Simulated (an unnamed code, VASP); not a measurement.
## One calculation of ZrB2, two programs

```xyz
3
Lattice="3.1334 0.0000 0.0000 -1.5667 2.7136 0.0000 0.0000 0.0000 3.4890" Properties=species:S:1:pos:R:3 pbc="T T T"
Zr    0.0000    0.0000    0.0000
B     0.0000    1.8090    1.7445
B     1.5667    0.9045    1.7445
```

Alike in both runs: functional LDA; k mesh 15 × 15 × 12; occupations fermi-dirac, width 0.15 eV; no spin polarisation.

The unnamed code relaxed the structure, and its values are those at the end. VASP's run is a single point on that final structure, the one shown.

```csv
,VASP,unnamed code
version,VASP 6.6.1,unnamed code
potentials or method,"VASP PAW LDA potentials, release 64 (Zr_sv, B), cutoff 520 eV","scalar-relativistic, plane waves, PAW"
valence electrons in the cell,18,18
```

VASP gave:

```
gap on the k mesh at the Fermi level (eV) : none
pressure (GPa)                            : 0.5
```

**Question.** Estimate the unnamed code's values.

**Answer.** gap on the k mesh at the Fermi level (eV): none; pressure (GPa): 0.0.

LDA's correlation is that of Perdew and Zunger in VASP and of Perdew and Wang (1992) in the unnamed code. A gap of «none» marks a metal or a gap that the smearing closes.

Time and hardware:

- unnamed code: 6.5 s of wall time on 4 threads of an Intel Xeon Platinum 8559C (Emerald Rapids), started by `dft run input.yaml --threads 4 --pin off --max-ram 10240MiB --backend cpu --events-out ev --progress --plain --runs-dir out`.

Each run was timed once on a shared host, so it is rough. The unnamed code's time covers its whole relaxation, of 5 steps. The unnamed code was a development build. These times show the scale of the cost.
